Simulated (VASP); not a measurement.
# Nb (Im-3m) in VASP: single point with LDA

Aim: the single point of Nb with LDA.

Program: VASP 6.6.1. These are calculated values, not measurements. Logs are shortened: lines on timing, memory, paths and dates and some standing lists are left out, and cuts for length are marked.

### Step 1. The cell of the first run

Symmetry: Im-3m, No. 229, cubic system. Conventional cell: a = 3.248 Å, b = 3.248 Å, c = 3.248 Å, α = 90.00°, β = 90.00°, γ = 90.00°. Nb (site symmetry m-3m) has 14 Nb at 2.81 to 3.25 Å within 3.7 Å.

### Step 2. Single point, LDA

Input file INCAR:

```
PREC = Accurate ; ENCUT = 500
EDIFF = 1E-6 ; ISMEAR = 0
SIGMA = 0.1 ; LREAL = F
LASPH = T ; NELM = 120
ALGO = Normal ; ISIF = 2
LWAVE = F ; LCHARG = T
LELF = T ; LVHAR = T
NBANDS = 12 ; GGA_COMPAT = F
```

Input file KPOINTS:

```
Automatic mesh
0
Gamma
  18 18 18
```

Input file POSCAR:

```
Nb
1.0
   -1.6237862596      1.6237862596      1.6237862596
    1.6237862596     -1.6237862596      1.6237862596
    1.6237862596      1.6237862596     -1.6237862596
Nb
1
Direct
    0.0000000000      0.0000000000      0.0000000000
```

Potentials or basis: VASP PAW LDA potentials, release 64 (Nb_sv).

Launch:

```
> cat potpaw_LDA.64/Nb_sv/POTCAR > POTCAR
> mpirun -np 1 vasp_std > vasp.out
```

OUTCAR:

```text
PREC = Accurate
   ENCUT = 500
   EDIFF = 1E-6
   ISMEAR = 0
   LREAL = F
   LASPH = T
   NELM = 120
   ISIF = 2

 ion  position               nearest neighbor table
   1  0.000  0.000  0.000-

  LATTYP: Found a body centered cubic cell.
 ALAT       =     3.2475725192

  Lattice vectors:

 A1 = (  -1.6237862596,   1.6237862596,   1.6237862596)
 A2 = (   1.6237862596,  -1.6237862596,   1.6237862596)
 A3 = (   1.6237862596,   1.6237862596,  -1.6237862596)

Analysis of symmetry for initial positions (statically):
=====================================================================
 Subroutine PRICEL returns:
 Original cell was already a primitive cell.

 Routine SETGRP: Setting up the symmetry group for a
 body centered cubic supercell.

 Subroutine GETGRP returns: Found 48 space group operations
 (whereof 48 operations were pure point group operations)
 out of a pool of 48 trial point group operations.

The static configuration has the point symmetry O_h .

Analysis of symmetry for dynamics (positions and initial velocities):
=====================================================================
 Subroutine PRICEL returns:
 Original cell was already a primitive cell.

 Routine SETGRP: Setting up the symmetry group for a
 body centered cubic supercell.

 Subroutine GETGRP returns: Found 48 space group operations
 (whereof 48 operations were pure point group operations)
 out of a pool of 48 trial point group operations.

The dynamic configuration has the point symmetry O_h .

 Subroutine INISYM returns: Found 48 space group operations
 (whereof 48 operations are pure point group operations),
 and found     1 'primitive' translations

----------------------------------------------------------------------------------------

                                     Primitive cell

  volume of cell :      17.1256

  direct lattice vectors                    reciprocal lattice vectors
    -1.623786260  1.623786260  1.623786260     0.000000000  0.307922300  0.307922300
     1.623786260 -1.623786260  1.623786260     0.307922300  0.000000000  0.307922300
     1.623786260  1.623786260 -1.623786260     0.307922300  0.307922300  0.000000000

  length of vectors
     2.812480302  2.812480302  2.812480302     0.435467893  0.435467893  0.435467893

  position of ions in fractional coordinates (direct lattice)
     0.000000000  0.000000000  0.000000000

  ion indices of the primitive-cell ions
   primitive index   ion index
                 1           1

----------------------------------------------------------------------------------------

 KPOINTS: Automatic mesh

Automatic generation of k-mesh.
 Grid dimensions read from file:
 generate k-points for:   18   18   18

 Generating k-lattice:

  Cartesian coordinates                     Fractional coordinates (reciprocal lattice)
     0.000000000  0.017106794  0.017106794     0.055555556  0.000000000  0.000000000
     0.017106794  0.000000000  0.017106794     0.000000000  0.055555556  0.000000000
     0.017106794  0.017106794  0.000000000     0.000000000  0.000000000  0.055555556

  Length of vectors
     0.024192661  0.024192661  0.024192661

  Shift w.r.t. Gamma in fractional coordinates (k-lattice)
     0.000000000  0.000000000  0.000000000

 Subroutine IBZKPT returns following result:
 ===========================================

 Found    195 irreducible k-points:

 Following reciprocal coordinates:
            Coordinates               Weight
  0.000000  0.000000  0.000000      1.000000
  0.055556  0.000000  0.000000     12.000000
  0.111111  0.000000  0.000000     12.000000
  0.166667  0.000000  0.000000     12.000000
  0.222222  0.000000  0.000000     12.000000
  0.277778  0.000000  0.000000     12.000000
[... 16 lines left out ...]
  0.333333  0.111111  0.000000     48.000000
  0.388889  0.111111 -0.000000     48.000000
 [... further k-points ...]
   k-points           NKPTS =    195   k-points in BZ     NKDIM =    195   number of bands    NBANDS=     12
   number of dos      NEDOS =    301   number of ions     NIONS =      1
   total plane-waves  NPLWV =  13824
   dimension x,y,z NGX =    24 NGY =   24 NGZ =   24
   dimension x,y,z NGXF=    48 NGYF=   48 NGZF=   48
   ions per type =               1
   NGX,Y,Z   is equivalent  to a cutoff of  14.19, 14.19, 14.19 a.u.
   NGXF,Y,Z  is equivalent  to a cutoff of  28.37, 28.37, 28.37 a.u.
 SYSTEM =  unknown system
   PREC   = accura    normal or accurate (medium, high low for compatibility)
   ISTART =      0    job   : 0-new  1-cont  2-samecut
   ICHARG =      2    charge: 1-file 2-atom 10-const
   ISPIN  =      1    spin polarized calculation?
   LNONCOLLINEAR =      F non collinear calculations
   LSORBIT =      F    spin-orbit coupling
   LASPH  =      T    aspherical Exc in radial PAW
   ENCUT  =  500.0 eV  36.75 Ry    6.06 a.u.   5.13  5.13  5.13*2*pi/ulx,y,z
   NELM   =    120;   NELMIN=  2; NELMDL= -5     # of ELM steps
   EDIFF  = 0.1E-05   stopping-criterion for ELM
   LREAL  =      F    real-space projection
   EDIFFG = 0.1E-04   stopping-criterion for IOM
   NSW    =      0    number of steps for IOM
   IBRION =     -1    ionic relax: 0-MD 1-quasi-New 2-CG
   NFREE  =      0    steps in history (QN), initial steepest desc. (CG)
   ISIF   =      2    stress and relaxation
   ISYM   =      2    0-nonsym 1-usesym 2-fastsym
   POTIM  = 0.5000    time-step for ionic-motion
   TEBEG  =    0.0;   TEEND  =   0.0 temperature during run
   PSTRESS=    0.0 pullay stress
   NELECT =      13.0000    total number of electrons
   NUPDOWN=      -1.0000    fix difference up-down
   EMIN   =  10.00;   EMAX   =-10.00  energy-range for DOS
   EFERMI =   0.00;   METHOD = LEGACY
   ISMEAR =     0;   SIGMA  =   0.10  broadening in eV -4-tet -1-fermi 0-gaus
   EFERMI_NEDOS =   21; number of points for ismear=-14 and -15
   IALGO  =     38    algorithm
   IMIX   =      4    mixing-type and parameters
     AMIX     =   0.40;   BMIX     =  1.00
     AMIX_MAG =   1.60;   BMIX_MAG =  1.00
  volume/ion in A,a.u.               =      17.13       115.57
  Fermi-wavevector in a.u.,A,eV,Ry     =   1.493392  2.822101 30.343972  2.230219
  Thomas-Fermi vector in A             =   2.605798
   LORBIT       =      0    0 simple, 1 ext, 2 COOP (PROOUT), +10 PAW based schemes
   GGA     = CA    functional components
   LHFCALC =     F    Hartree Fock is set to
   AEXX    =    0.0000 exact exchange contribution
   IVDW    =     0    specifies the selected vdW correction
   LEPSILON=     F    determine dielectric tensor
   LRPA    =     F    only Hartree local field effects (RPA)
 non-spin polarized calculation
 Gauss-broadening in eV      SIGMA  =   0.10
  energy-cutoff  :      500.00
  volume of cell :       17.13
 maximum number of plane-waves:       466
 NGX is ok and might be reduce to    24

 number of electron      13.0000001 magnetization

 Free energy of the ion-electron system (eV)
  ---------------------------------------------------
  ext. energy  EPLUGINS =         0.00000000
  ---------------------------------------------------
  free energy    TOTEN  =       -11.25849775 eV

  energy without entropy =      -11.25085031  energy(sigma->0) =      -11.25467403

 E-fermi :  11.7096     XC(G=0): -12.9765

 val. band max:       11.7087849392   @ k =  -0.1111   0.1667   0.0556
 cond. band min:      11.7134585128   @ k =   0.1111   0.0000   0.0000
 fundamental gap:      0.0046735736
 Fermi energy:        11.7096141883

 k-point     1 :       0.0000    0.0000    0.0000
  band No.  band energies     occupation
      1     -42.2986      2.00000
      2     -17.6281      2.00000
      3     -17.6281      2.00000
      4     -17.6281      2.00000
      5       5.7058      2.00000
      6      12.0345      0.00000
      7      12.0345      0.00000
      8      12.0345      0.00000
      9      15.1085      0.00000
     10      15.1085      0.00000
     11      26.0870      0.00000
     12      26.0870      0.00000

 k-point     2 :       0.0556    0.0000    0.0000
  band No.  band energies     occupation
      1     -42.2896      2.00000
      2     -17.6810      2.00000
      3     -17.6440      2.00000
      4     -17.6286      2.00000
      5       5.8423      2.00000
      6      11.9490      0.00071
      7      12.0155      0.00002
      8      12.1656      0.00000
      9      14.9718      0.00000
     10      15.1079      0.00000
     11      26.2038      0.00000
     12      26.3222      0.00000

 k-point     3 :       0.1111    0.0000    0.0000
  band No.  band energies     occupation
      1     -42.2636      2.00000
      2     -17.8316      2.00000
      3     -17.6893      2.00000
      4     -17.6301      2.00000
      5       6.2317      2.00000
      6      11.7135      0.95664
      7      11.9347      0.00146
      8      12.5540      0.00000
      9      14.6829      0.00000
     10      15.1134      0.00000
     11      26.4968      0.00000
     12      27.0045      0.00000

 k-point     4 :       0.1667    0.0000    0.0000
  band No.  band energies     occupation
      1     -42.2234      2.00000
      2     -18.0573      2.00000
      3     -17.7581      2.00000
      4     -17.6324      2.00000
      5       6.8068      2.00000
      6      11.3786      2.00000
      7      11.7632      0.44841
      8      13.1846      0.00000
      9      14.4795      0.00000
     10      15.1428      0.00000
     11      26.7624      0.00000
     12      28.0786      0.00000

 k-point     5 :       0.2222    0.0000    0.0000
  band No.  band energies     occupation
      1     -42.1737      2.00000
      2     -18.3266      2.00000
      3     -17.8414      2.00000
      4     -17.6353      2.00000
      5       7.4311      2.00000
      6      11.0031      2.00000
      7      11.5975      1.88701
      8      14.0310      0.00000
      9      14.4911      0.00000
     10      15.2142      0.00000
     11      26.6468      0.00000
     12      28.5090      0.00000

 k-point     6 :       0.2778    0.0000    0.0000
  band No.  band energies     occupation
      1     -42.1202      2.00000
      2     -18.6048      2.00000
      3     -17.9286      2.00000
      4     -17.6384      2.00000
      5       7.8836      2.00000
      6      10.6378      2.00000
      7      11.7031      1.07290
      8      14.6781      0.00000
      9      15.0513      0.00000
     10      15.3377      0.00000
     11      26.0027      0.00000
     12      27.9013      0.00000

 k-point     7 :       0.3333    0.0000    0.0000
  band No.  band energies     occupation
      1     -42.0695      2.00000
      2     -18.8592      2.00000
      3     -18.0094      2.00000
      4     -17.6414      2.00000
      5       8.0117      2.00000
      6      10.3210      2.00000
      7      12.2590      0.00000
      8      14.9363      0.00000
      9      15.5056      0.00000
     10      16.1771      0.00000
     11      25.1153      0.00000
     12      26.8011      0.00000

 k-point     8 :       0.3889    0.0000    0.0000
  band No.  band energies     occupation
      1     -42.0278      2.00000
      2     -19.0619      2.00000
      3     -18.0743      2.00000
      4     -17.6438      2.00000
      5       7.9275      2.00000
      6      10.0788      2.00000
      7      13.1060      0.00000
      8      15.1531      0.00000
      9      15.6893      0.00000
     10      17.2896      0.00000
     11      24.2933      0.00000
     12      25.6851      0.00000
[... 166 lines left out ...]
 k-point    20 :       0.1667    0.1111   -0.0000
  band No.  band energies     occupation
      1     -42.1542      2.00000
      2     -18.4027      2.00000
      3     -17.8468      2.00000
      4     -17.6936      2.00000
      5       7.7612      2.00000
      6      11.0077      2.00000
      7      11.2110      2.00000
      8      14.1765      0.00000
      9      14.5905      0.00000
     10      15.5156      0.00000
     11      27.2433      0.00000
     12      28.0621      0.00000

 k-point    21 :       0.2222    0.1111   -0.0000
  band No.  band energies     occupation
      1     -42.1038      2.00000
      2     -18.6396      2.00000
      3     -17.9484      2.00000
      4     -17.7022      2.00000
      5       8.2448      2.00000
      6      10.6533      2.00000
      7      11.2458      2.00000
      8      14.3229      0.00000
      9      15.6085      0.00000
     10      15.7427      0.00000
     11      26.3913      0.00000
     12      27.8256      0.00000

 k-point    22 :       0.2778    0.1111   -0.0000
  band No.  band energies     occupation
      1     -42.0560      2.00000
      2     -18.8553      2.00000
      3     -18.0464      2.00000
      4     -17.7082      2.00000
      5       8.3942      2.00000
      6      10.3666      2.00000
      7      11.6846      1.27653
      8      14.6030      0.00000
      9      15.8108      0.00000
     10      16.8611      0.00000
     11      25.4526      0.00000
     12      26.8880      0.00000

 k-point    23 :       0.3333    0.1111    0.0000
  band No.  band energies     occupation
      1     -42.0168      2.00000
      2     -19.0272      2.00000
      3     -18.1267      2.00000
      4     -17.7125      2.00000
      5       8.3068      2.00000
      6      10.1570      2.00000
      7      12.3822      0.00000
      8      14.8920      0.00000
      9      15.9703      0.00000
     10      18.0037      0.00000
     11      24.6893      0.00000
     12      25.7017      0.00000

 k-point    24 :       0.3889    0.1111   -0.0000
  band No.  band energies     occupation
      1     -41.9910      2.00000
      2     -19.1378      2.00000
      3     -18.1790      2.00000
      4     -17.7152      2.00000
      5       8.1862      2.00000
      6      10.0285      2.00000
      7      13.0124      0.00000
      8      15.0175      0.00000
      9      16.1951      0.00000
     10      18.9037      0.00000
     11      24.1619      0.00000
     12      24.7475      0.00000

 [... further k-points ...]
[... 5 lines left out ...]
  --------------------------------------------------------------------------------------
  -------------------------------------------------------------------------------------
  Total       -0.0222251     -0.0222251     -0.0222251      0.0000000      0.0000000      0.0000000
  in kB       -2.0792587     -2.0792587     -2.0792587      0.0000000      0.0000000      0.0000000
  external PRESSURE =      -2.0792587 kB  Pullay stress =       0.0000000 kB

 VOLUME and BASIS-vectors are now :
 -----------------------------------------------------------------------------
  energy-cutoff  :      500.00
  volume of cell :       17.13
      direct lattice vectors                 reciprocal lattice vectors
    -1.623786260  1.623786260  1.623786260     0.000000000  0.307922300  0.307922300
     1.623786260 -1.623786260  1.623786260     0.307922300  0.000000000  0.307922300
     1.623786260  1.623786260 -1.623786260     0.307922300  0.307922300  0.000000000

 POSITION                                       TOTAL-FORCE (eV/Angst)
 -----------------------------------------------------------------------------------
      0.00000      0.00000      0.00000        -0.000000      0.000000      0.000000
 -----------------------------------------------------------------------------------
    total drift:                                0.000000      0.000000     -0.000000

  FREE ENERGIE OF THE ION-ELECTRON SYSTEM (eV)
  ---------------------------------------------------
  free  energy   TOTEN  =       -11.2584977507 eV

  energy  without entropy=      -11.2508503109  energy(sigma->0) =      -11.25467403
```

Wall time 18 s (1 thread of Intel Xeon 8481C, shared host); peak memory 0.15 GiB.

What came out:

```yaml
Free_energy: -11.2585 eV
Pressure: -0.2 GPa
Band_gap_on_the_k_mesh: zero (an odd number of electrons rules out a gap without spin polarisation)
```
